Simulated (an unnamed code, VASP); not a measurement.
## TiB: VASP beside the unnamed code

POSCAR

```
TiB
1.0
    0.0000000000      2.2060500000      2.1535250000
    2.2060500000      0.0000000000      2.1535250000
    2.2060500000      2.2060500000      0.0000000000
Ti B
1 1
Direct
    0.7500000000      0.7500000000      0.7500000000
    0.0000000000      0.0000000000      0.0000000000
```

File INCAR.step1:

```
SYSTEM = TiB
  PREC = Accurate
  ENCUT = 520
  ISMEAR = 0
  SIGMA = 0.15
  LREAL = .FALSE.
  LASPH = .TRUE.
  NELM = 80
  NBANDS = 14
  GGA = PE
  ALGO = Normal
  EDIFF = 1E-4
  LWAVE = .TRUE.
  LCHARG = .FALSE.
```

INCAR.step2

```
SYSTEM = TiB
  PREC = Accurate
  ENCUT = 520
  EDIFF = 1E-7
  ISMEAR = 0
  SIGMA = 0.15
  LREAL = .FALSE.
  LASPH = .TRUE.
  NELM = 80
  ALGO = Normal
  ISIF = 2
  LWAVE = .FALSE.
  LCHARG = .FALSE.
  METAGGA = R2SCAN
  LMIXTAU = .TRUE.
  NBANDS = 14
  ISTART = 1
```

The input KPOINTS:

```
Automatic mesh
0
G
  20 20 20
  0 0 0
```

Input for the unnamed code:

```yaml
crystal:
  lattice:
    - [0.0, 2.20605, 2.153525]
    - [2.20605, 0.0, 2.153525]
    - [2.20605, 2.20605, 0.0]
  atoms:
    - { symbol: Ti, position: [0.75, 0.75, 0.75] }
    - { symbol: B, position: [0.0, 0.0, 0.0] }
basis:
  ecutwfc: 500
kpoints:
  mp_grid: { grid: [20, 20, 20] }
hamiltonian:
  xc: r2scan
scf:
  occupations: { method: gaussian, width: 0.15 }
output:
  forces: true
  stress: true
  eigenvalues: true
```

Change from the starting cell: strain +0.050 along x and y, +0.025 along z, atoms carried along.

Alike in both runs: task single point; functional r2SCAN; k mesh 20 × 20 × 20; occupations gaussian, width 0.15 eV; no spin polarisation.

|  | VASP | unnamed code |
| --- | --- | --- |
| version | VASP 6.6.1 | unnamed code |
| potentials or method | VASP PAW PBE potentials, release 64 (Ti_sv, B) | scalar-relativistic, plane waves, PAW |
| plane-wave cutoff (eV) | 520 | 500 |
| valence electrons in the cell | 15 | 15 |

```csv
,VASP,unnamed code,unnamed code less VASP
gap on the k mesh at the Fermi level (eV),none,none,-
pressure (GPa),75.1,74.4,-0.72
"traceless stress, the component that is largest in VASP (GPa)",-2.97,-2.96,+0.011
```

VASP's potentials were made for PBE, not for r2SCAN. A gap of «none» marks a metal or a gap that the smearing closes. Both programs put the cell under a high pressure, so it lies far from rest at this level. The functional is the same, so the differences come from potentials, cutoffs and numerics.

Noted on VASP's run: the cell as given lies far from equilibrium.

Time and hardware:

- unnamed code: 15 s of wall time on 1 thread of an Intel Xeon 6975P-C (Granite Rapids), started by `dft run input.yaml --threads 1 --pin off --max-ram 2560MiB --backend cpu --events-out ev --progress --plain --runs-dir out`.

Each run was timed once on a shared host, so it is rough. A time includes anything else that the run computed. The unnamed code was a development build. These times show the scale of the cost.
